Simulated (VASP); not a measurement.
# SnO2 (Fm-3m) in VASP: a series of runs

SnO2 is run at these levels: RPBE+D3(BJ), revPBE+D4, PBEsol+D3(BJ), PBEsol+D4; tasks: single point.

Everything below comes from runs of VASP 6.6.1. Logs are shortened: lines on timing, memory, paths and dates and some standing lists are left out, and cuts for length are marked.

### 1 The cell of the first run

Symmetry: Fm-3m, No. 225, cubic system. Conventional cell: a = 5.020 Å, b = 5.020 Å, c = 5.020 Å, α = 90.00°, β = 90.00°, γ = 90.00°. Within 2.9 Å of Sn (site symmetry m-3m) lie 8 O at 2.17 Å. Within 2.9 Å of O (site symmetry -43m) lie 4 Sn at 2.17 Å and 6 O at 2.51 Å.

### 2 Single point, RPBE+D3(BJ)

The input, INCAR:

```
SYSTEM = SnO2
ALGO = Normal
EDIFF = 1E-6
ENCUT = 520
GGA = RP
ISIF = 2
ISMEAR = -1
IVDW = 12
LASPH = .TRUE.
LCHARG = .TRUE.
LELF = .TRUE.
LREAL = .FALSE.
LVHAR = .TRUE.
LWAVE = .FALSE.
NBANDS = 20
NELM = 60
PREC = Accurate
SIGMA = 0.05
```

The input, KPOINTS:

```
k-points
0
G
  9 9 9
  0 0 0
```

The input, POSCAR:

```
SnO2
1.0
    0.0000000000      2.5098180265      2.5098180265
    2.5098180265      0.0000000000      2.5098180265
    2.5098180265      2.5098180265      0.0000000000
Sn O
1 2
Direct
    0.0000000000      0.0000000000      0.0000000000
    0.7500000000      0.7500000000      0.7500000000
    0.2500000000      0.2500000000      0.2500000000
```

Potentials or basis: VASP PAW PBE potentials, release 64 (Sn_d, O).

Launch:

```console
cat potpaw_PBE.64/Sn_d/POTCAR potpaw_PBE.64/O/POTCAR > POTCAR
mpirun -np 1 vasp_std > vasp.out
```

OUTCAR:

```text
SYSTEM = SnO2
   EDIFF = 1E-6
   ENCUT = 520
   GGA = RP
   ISIF = 2
   ISMEAR = -1
   IVDW = 12
   LASPH = .TRUE.
   LREAL = .FALSE.
   NELM = 60
   PREC = Accurate
 IVDW          = 12

 ion  position               nearest neighbor table
   1  0.000  0.000  0.000-   2 2.17   2 2.17   2 2.17   2 2.17   3 2.17   3 2.17   3 2.17   3 2.17

   2  0.750  0.750  0.750-   1 2.17   1 2.17   1 2.17   1 2.17
   3  0.250  0.250  0.250-   1 2.17   1 2.17   1 2.17   1 2.17

  LATTYP: Found a face centered cubic cell.
 ALAT       =     5.0196360530

  Lattice vectors:

 A1 = (   0.0000000000,   2.5098180265,   2.5098180265)
 A2 = (   2.5098180265,   0.0000000000,   2.5098180265)
 A3 = (   2.5098180265,   2.5098180265,   0.0000000000)

Analysis of symmetry for initial positions (statically):
=====================================================================
 Subroutine PRICEL returns:
 Original cell was already a primitive cell.

 Routine SETGRP: Setting up the symmetry group for a
 face centered cubic supercell.

 Subroutine GETGRP returns: Found 48 space group operations
 (whereof 48 operations were pure point group operations)
 out of a pool of 48 trial point group operations.

The static configuration has the point symmetry O_h .

Analysis of symmetry for dynamics (positions and initial velocities):
=====================================================================
 Subroutine PRICEL returns:
 Original cell was already a primitive cell.

 Routine SETGRP: Setting up the symmetry group for a
 face centered cubic supercell.

 Subroutine GETGRP returns: Found 48 space group operations
 (whereof 48 operations were pure point group operations)
 out of a pool of 48 trial point group operations.

The dynamic configuration has the point symmetry O_h .

 Subroutine INISYM returns: Found 48 space group operations
 (whereof 48 operations are pure point group operations),
 and found     1 'primitive' translations

----------------------------------------------------------------------------------------

                                     Primitive cell

  volume of cell :      31.6196

  direct lattice vectors                    reciprocal lattice vectors
     0.000000000  2.509818027  2.509818027    -0.199217630  0.199217630  0.199217630
     2.509818027  0.000000000  2.509818027     0.199217630 -0.199217630  0.199217630
     2.509818027  2.509818027  0.000000000     0.199217630  0.199217630 -0.199217630

  length of vectors
     3.549418692  3.549418692  3.549418692     0.345055058  0.345055058  0.345055058

  position of ions in fractional coordinates (direct lattice)
     0.000000000  0.000000000  0.000000000
     0.750000000  0.750000000  0.750000000
     0.250000000  0.250000000  0.250000000

  ion indices of the primitive-cell ions
   primitive index   ion index
                 1           1
                 2           2
                 3           3

----------------------------------------------------------------------------------------

 KPOINTS: k-points

Automatic generation of k-mesh.
 Grid dimensions read from file:
 generate k-points for:    9    9    9

 Generating k-lattice:

  Cartesian coordinates                     Fractional coordinates (reciprocal lattice)
    -0.022135292  0.022135292  0.022135292     0.111111111  0.000000000  0.000000000
     0.022135292 -0.022135292  0.022135292     0.000000000  0.111111111  0.000000000
     0.022135292  0.022135292 -0.022135292     0.000000000  0.000000000  0.111111111

  Length of vectors
     0.038339451  0.038339451  0.038339451

  Shift w.r.t. Gamma in fractional coordinates (k-lattice)
     0.000000000  0.000000000  0.000000000

 Subroutine IBZKPT returns following result:
 ===========================================

 Found     35 irreducible k-points:

 Following reciprocal coordinates:
            Coordinates               Weight
  0.000000  0.000000  0.000000      1.000000
  0.111111  0.000000  0.000000      8.000000
  0.222222  0.000000  0.000000      8.000000
  0.333333  0.000000  0.000000      8.000000
  0.444444  0.000000  0.000000      8.000000
  0.111111  0.111111  0.000000      6.000000
[... 16 lines left out ...]
 -0.333333  0.333333  0.000000     12.000000
  0.444444  0.444444  0.000000      6.000000
 [... further k-points ...]
   k-points           NKPTS =     35   k-points in BZ     NKDIM =     35   number of bands    NBANDS=     20
   number of dos      NEDOS =    301   number of ions     NIONS =      3
   total plane-waves  NPLWV =  21952
   dimension x,y,z NGX =    28 NGY =   28 NGZ =   28
   dimension x,y,z NGXF=    56 NGYF=   56 NGZF=   56
   ions per type =               1   2
   NGX,Y,Z   is equivalent  to a cutoff of  13.11, 13.11, 13.11 a.u.
   NGXF,Y,Z  is equivalent  to a cutoff of  26.23, 26.23, 26.23 a.u.
 SYSTEM =  SnO2
   PREC   = accura    normal or accurate (medium, high low for compatibility)
   ISTART =      0    job   : 0-new  1-cont  2-samecut
   ICHARG =      2    charge: 1-file 2-atom 10-const
   ISPIN  =      1    spin polarized calculation?
   LNONCOLLINEAR =      F non collinear calculations
   LSORBIT =      F    spin-orbit coupling
   LASPH  =      T    aspherical Exc in radial PAW
   ENCUT  =  520.0 eV  38.22 Ry    6.18 a.u.   6.60  6.60  6.60*2*pi/ulx,y,z
   NELM   =     60;   NELMIN=  2; NELMDL= -5     # of ELM steps
   EDIFF  = 0.1E-05   stopping-criterion for ELM
   LREAL  =      F    real-space projection
   EDIFFG = 0.1E-04   stopping-criterion for IOM
   NSW    =      0    number of steps for IOM
   IBRION =     -1    ionic relax: 0-MD 1-quasi-New 2-CG
   NFREE  =      0    steps in history (QN), initial steepest desc. (CG)
   ISIF   =      2    stress and relaxation
   ISYM   =      2    0-nonsym 1-usesym 2-fastsym
   POTIM  = 0.5000    time-step for ionic-motion
   TEBEG  =    0.0;   TEEND  =   0.0 temperature during run
   PSTRESS=    0.0 pullay stress
   NELECT =      26.0000    total number of electrons
   NUPDOWN=      -1.0000    fix difference up-down
   EMIN   =  10.00;   EMAX   =-10.00  energy-range for DOS
   EFERMI =   0.00;   METHOD = LEGACY
   ISMEAR =    -1;   SIGMA  =   0.05  broadening in eV -4-tet -1-fermi 0-gaus
   EFERMI_NEDOS =   21; number of points for ismear=-14 and -15
   IALGO  =     38    algorithm
   IMIX   =      4    mixing-type and parameters
[... 11 lines left out ...]
   LRPA    =     F    only Hartree local field effects (RPA)
 non-spin polarized calculation
  energy-cutoff  :      520.00
  volume of cell :       31.62
 maximum number of plane-waves:       881
   NGX = 13   NGY = 13   NGZ = 13

 number of electron      26.0000003 magnetization

 Free energy of the ion-electron system (eV)
  ---------------------------------------------------
  ext. energy  EPLUGINS =         0.00000000
  ---------------------------------------------------
  free energy    TOTEN  =       -16.48913608 eV

  energy without entropy =      -16.48912421  energy(sigma->0) =      -16.48913015

 E-fermi :   8.9816     XC(G=0): -11.8643

 val. band max:        8.5139536107   @ k =  -0.3333   0.4444   0.2222
 cond. band min:       9.2456796597   @ k =   0.0000   0.0000   0.0000
 fundamental gap:      0.7317260490
 Fermi energy:         8.9815799903

 k-point     1 :       0.0000    0.0000    0.0000
  band No.  band energies     occupation
      1     -12.0320      2.00000
      2     -12.0320      2.00000
      3     -12.0320      2.00000
      4     -11.8586      2.00000
      5     -11.8586      2.00000
      6     -11.4587      2.00000
[... 12 lines left out ...]
     19      24.1437      0.00000
     20      24.1437      0.00000

 k-point     2 :       0.1111    0.0000    0.0000
  band No.  band energies     occupation
      1     -12.0961      2.00000
      2     -12.0208      2.00000
      3     -12.0208      2.00000
      4     -11.8591      2.00000
      5     -11.8591      2.00000
      6     -11.3204      2.00000
[... 12 lines left out ...]
     19      24.1971      0.00000
     20      24.1971      0.00000

 k-point     3 :       0.2222    0.0000    0.0000
  band No.  band energies     occupation
      1     -12.2758      2.00000
      2     -11.9973      2.00000
      3     -11.9973      2.00000
      4     -11.8551      2.00000
      5     -11.8551      2.00000
      6     -10.8802      2.00000
[... 12 lines left out ...]
     19      24.3309      0.00000
     20      25.1993      0.00000

 k-point     4 :       0.3333    0.0000    0.0000
  band No.  band energies     occupation
      1     -12.4750      2.00000
      2     -11.9820      2.00000
      3     -11.9820      2.00000
      4     -11.8386      2.00000
      5     -11.8386      2.00000
      6     -10.1868      2.00000
[... 12 lines left out ...]
     19      24.4293      0.00000
     20      25.4711      0.00000

 k-point     5 :       0.4444    0.0000    0.0000
  band No.  band energies     occupation
      1     -12.5980      2.00000
      2     -11.9788      2.00000
      3     -11.9788      2.00000
      4     -11.8208      2.00000
      5     -11.8208      2.00000
      6      -9.4166      2.00000
[... 12 lines left out ...]
     19      24.3669      0.00000
     20      24.9018      0.00000

 k-point     6 :       0.1111    0.1111    0.0000
  band No.  band energies     occupation
      1     -12.1188      2.00000
      2     -12.0108      2.00000
      3     -12.0108      2.00000
      4     -11.8676      2.00000
      5     -11.8526      2.00000
      6     -11.2878      2.00000
[... 12 lines left out ...]
     19      24.2840      0.00000
     20      24.4267      0.00000

 k-point     7 :       0.2222    0.1111    0.0000
  band No.  band energies     occupation
      1     -12.2349      2.00000
      2     -12.0141      2.00000
      3     -11.9858      2.00000
      4     -11.8751      2.00000
      5     -11.8455      2.00000
      6     -10.9594      2.00000
[... 12 lines left out ...]
     19      24.4746      0.00000
     20      25.7815      0.00000
[... 277 lines left out ...]
 k-point    20 :       0.3333    0.3333    0.0000
  band No.  band energies     occupation
      1     -12.5486      2.00000
      2     -11.9226      2.00000
      3     -11.8905      2.00000
      4     -11.8905      2.00000
      5     -11.8203      2.00000
      6     -10.1775      2.00000
[... 12 lines left out ...]
     19      25.2964      0.00000
     20      28.3100      0.00000

 k-point    21 :       0.4444    0.3333    0.0000
  band No.  band energies     occupation
      1     -12.6051      2.00000
      2     -11.9416      2.00000
      3     -11.9282      2.00000
      4     -11.8728      2.00000
      5     -11.8136      2.00000
      6      -9.7266      2.00000
[... 12 lines left out ...]
     19      25.7087      0.00000
     20      27.7030      0.00000

 k-point    22 :      -0.4444    0.3333    0.0000
  band No.  band energies     occupation
      1     -12.5700      2.00000
      2     -12.0931      2.00000
      3     -11.9191      2.00000
      4     -11.8714      2.00000
      5     -11.8226      2.00000
      6      -9.1113      2.00000
[... 12 lines left out ...]
     19      25.8719      0.00000
     20      27.0666      0.00000

 k-point    23 :      -0.3333    0.3333    0.0000
  band No.  band energies     occupation
      1     -12.4510      2.00000
      2     -12.2527      2.00000
      3     -11.8979      2.00000
      4     -11.8836      2.00000
      5     -11.8464      2.00000
      6      -8.5168      2.00000
[... 12 lines left out ...]
     19      25.0201      0.00000
     20      27.9005      0.00000

 k-point    24 :       0.4444    0.4444    0.0000
  band No.  band energies     occupation
      1     -12.6848      2.00000
      2     -11.9428      2.00000
      3     -11.8467      2.00000
      4     -11.8467      2.00000
      5     -11.8091      2.00000
      6      -9.6816      2.00000
[... 12 lines left out ...]
     19      25.8444      0.00000
     20      26.9438      0.00000

 [... further k-points ...]

------------------------ aborting loop because EDIFF is reached ----------------------------------------

 Edisp (eV)   -3.24774

 E8    (eV) :    -1.9611

  FORCE on cell =-STRESS in cart. coord.  units (eV):
  Direction    XX          YY          ZZ          XY          YZ          ZX
  --------------------------------------------------------------------------------------
  -------------------------------------------------------------------------------------
  Total       0.16514     0.16514     0.16514     0.00000    -0.00000    -0.00000
  in kB       8.36745     8.36745     8.36745     0.00000    -0.00000    -0.00000
  external pressure =        8.37 kB  Pullay stress =        0.00 kB

 VOLUME and BASIS-vectors are now :
 -----------------------------------------------------------------------------
  energy-cutoff  :      520.00
  volume of cell :       31.62
      direct lattice vectors                 reciprocal lattice vectors
     0.000000000  2.509818027  2.509818027    -0.199217630  0.199217630  0.199217630
     2.509818027  0.000000000  2.509818027     0.199217630 -0.199217630  0.199217630
     2.509818027  2.509818027  0.000000000     0.199217630  0.199217630 -0.199217630

 POSITION                                       TOTAL-FORCE (eV/Angst)
 -----------------------------------------------------------------------------------
      0.00000      0.00000      0.00000        -0.000000     -0.000000      0.000000
      3.76473      3.76473      3.76473         0.000000      0.000000     -0.000000
      1.25491      1.25491      1.25491         0.000000     -0.000000      0.000000
 -----------------------------------------------------------------------------------
    total drift:                                0.000000     -0.000000      0.000000

  FREE ENERGIE OF THE ION-ELECTRON SYSTEM (eV)
  ---------------------------------------------------
  free  energy   TOTEN  =       -19.7368782092 eV

  energy  without entropy=      -19.7368663419  energy(sigma->0) =      -19.73687228
```

Wall time 21 s (1 thread of Intel Xeon Platinum 8375C at 2.90GHz (Ice Lake), shared host); peak memory 0.18 GiB.

Results:

| Quantity | Value |
| --- | --- |
| Free energy | -19.7369 eV |
| Pressure | 0.8 GPa |
| Band gap on the k mesh | 0.73 eV, indirect (least direct gap 2.09 eV) |
| Dispersion energy per atom | -1.083 eV |

Caveat: the PAW data sets were made with another functional, which shifts forces and pressure a little; spin-orbit coupling is left out, which moves the levels of the heavy elements. A k mesh can miss the band edges.

### 3 Single point, revPBE+D4

This run uses another cell than the first one, of 11.09 Å³/atom, 1.052 times its volume.

The input, INCAR:

```
ALGO = Normal
EDIFF = 1E-6
ENCUT = 520
GGA = RE
ISIF = 2
ISMEAR = -1
IVDW = 13
LASPH = True
LCHARG = True
LELF = True
LREAL = False
LVHAR = True
LWAVE = False
NBANDS = 20
NELM = 100
PREC = Accurate
SIGMA = 0.05
```

The input, KPOINTS:

```
k-points
0
Gamma
  9 9 9
```

The input, POSCAR:

```
SnO2
1.0
    0.0000000000      2.5524887071      2.5524887071
    2.5524887071      0.0000000000      2.5524887071
    2.5524887071      2.5524887071      0.0000000000
Sn O
1 2
Direct
    0.0000000000      0.0000000000      0.0000000000
    0.7500000000      0.7500000000      0.7500000000
    0.2500000000      0.2500000000      0.2500000000
```

Potentials or basis: VASP PAW PBE potentials, release 64 (Sn_d, O).

Launch:

```console
cat potpaw_PBE.64/Sn_d/POTCAR potpaw_PBE.64/O/POTCAR > POTCAR
mpirun -np 1 vasp_std > vasp.out
```

Run time: 24 s. Hardware: 1 thread of Intel Xeon Platinum 8375C at 2.90GHz (Ice Lake), shared host; peak memory 0.17 GiB.

It converged, with:

* Free energy: -18.3836 eV
* Pressure: 0.7 GPa
* Dispersion energy per atom: -0.526 eV

Levels at points of the mesh, in eV from the Fermi level:
```csv
k point,band 11,band 12,band 13,band 14,band 15,band 16
"(0.00, 0.00, 0.00)",-1.50,-1.50,-1.50,-0.03,7.00,7.00
```

Caveat: the PAW data sets were made with another functional, which shifts forces and pressure a little; spin-orbit coupling is left out, which moves the levels of the heavy elements; pairwise dispersion overbinds metals, which lowers pressure and volume.

### 4 Single point, PBEsol+D3(BJ)

This run uses another cell than the first one, of 10.79 Å³/atom, 1.024 times its volume.

The input, INCAR:

```
SYSTEM = SnO2
  ALGO = Normal
  EDIFF = 1E-7
  ENCUT = 520
  GGA = PS
  ISIF = 2
  ISMEAR = -1
  IVDW = 12
  LASPH = .TRUE.
  LCHARG = .FALSE.
  LREAL = .FALSE.
  LWAVE = .FALSE.
  NBANDS = 20
  NELM = 80
  PREC = Accurate
  SIGMA = 0.05
```

The input, KPOINTS:

```
k-points
0
G
  9 9 9
  0 0 0
```

The input, POSCAR:

```
SnO2
1.0
    0.0000000000      2.5295311706      2.5295311706
    2.5295311706      0.0000000000      2.5295311706
    2.5295311706      2.5295311706      0.0000000000
Sn O
1 2
Direct
    0.0000000000      0.0000000000      0.0000000000
    0.7500000000      0.7500000000      0.7500000000
    0.2500000000      0.2500000000      0.2500000000
```

Launch:

```console
cat potpaw_PBE.64/Sn_d/POTCAR potpaw_PBE.64/O/POTCAR > POTCAR
mpirun -np 1 vasp_std > vasp.out
```

Wall time 22 s (1 thread of Intel Xeon Platinum 8375C at 2.90GHz (Ice Lake), shared host); peak memory 0.18 GiB.

The run converged. Its results:

| Item | Value |
| --- | --- |
| Free energy | -19.8077 eV |
| Pressure | 0.7 GPa |
| Band gap on the k mesh | 0.34 eV, indirect (least direct gap 1.68 eV) |
| Dispersion energy per atom | -0.213 eV |

Levels at points of the mesh, in eV from the valence-band top:
```tsv
k point	band 10	band 11	band 12	band 13	band 14	band 15	band 16	band 17
(0.00, 0.00, 0.00)	-2.89	-1.34	-1.34	-1.34	0.34	7.06	7.06	7.06
```

Caveat: the PAW data sets were made with another functional, which shifts forces and pressure a little; spin-orbit coupling is left out, which moves the levels of the heavy elements. A k mesh can miss the band edges.

### 5 Single point, PBEsol+D4

This run uses another cell than the first one, of 10.84 Å³/atom, 1.028 times its volume.

The input, INCAR:

```
PREC = Accurate ; ENCUT = 520
EDIFF = 1E-6 ; ISMEAR = -1
SIGMA = 0.05 ; LREAL = F
LASPH = T ; NELM = 100
ALGO = Normal ; ISIF = 2
LWAVE = F ; LCHARG = T
GGA = PS ; IVDW = 13
LELF = T ; LVHAR = T
NBANDS = 20
```

The input, KPOINTS:

```
Automatic mesh
0
Gamma
  9 9 9
```

The input, POSCAR:

```
SnO2
1.0
    0.0000000000      2.5330430968      2.5330430968
    2.5330430968      0.0000000000      2.5330430968
    2.5330430968      2.5330430968      0.0000000000
Sn O
1 2
Direct
    0.0000000000      0.0000000000      0.0000000000
    0.7500000000      0.7500000000      0.7500000000
    0.2500000000      0.2500000000      0.2500000000
```

Launch:

```console
cat potpaw_PBE.64/Sn_d/POTCAR potpaw_PBE.64/O/POTCAR > POTCAR
mpirun -np 1 vasp_std > vasp.out
```

Run time: 22 s. Hardware: 1 thread of Intel Xeon Platinum 8375C at 2.90GHz (Ice Lake), shared host; peak memory 0.17 GiB.

Results (log left out):

```yaml
Free_energy: -19.6686 eV
Pressure: 0.6 GPa
Band_gap_on_the_k_mesh: 0.29 eV, indirect (least direct gap 1.63 eV)
Dispersion_energy_per_atom: -0.166 eV
```

Levels at points of the mesh, in eV from the valence-band top:
```
           k point  band 10  band 11  band 12  band 13  band 14  band 15  band 16  band 17
(0.00, 0.00, 0.00)    -2.87    -1.34    -1.34    -1.34     0.29     7.04     7.04     7.04
```

Caveat: the PAW data sets were made with another functional, which shifts forces and pressure a little; spin-orbit coupling is left out, which moves the levels of the heavy elements. A k mesh can miss the band edges.

### 6 Overview

```tsv
level	cell	gap on the mesh (eV)	pressure (GPa)
RPBE+D3(BJ)	a = 3.549 Å, angles 60.0°, 3 atoms	0.73	0.8
revPBE+D4	a = 3.610 Å, angles 60.0°, 3 atoms	-	0.7
PBEsol+D3(BJ)	a = 3.577 Å, angles 60.0°, 3 atoms	0.34	0.7
PBEsol+D4	a = 3.582 Å, angles 60.0°, 3 atoms	0.29	0.6
```

Alike in all rows: task single point; potentials or basis VASP PAW PBE potentials, release 64 (Sn_d, O); no spin polarisation; k mesh 9 × 9 × 9; cutoff (eV) 520; smearing fermi-dirac 0.05 eV.

Caveats: the PAW data sets were made with another functional, which shifts forces and pressure a little; spin-orbit coupling is left out, which moves the levels of the heavy elements; pairwise dispersion overbinds metals, which lowers pressure and volume (some runs).

Total energies depend on the potentials used, so only differences within one code and one set of settings carry meaning.
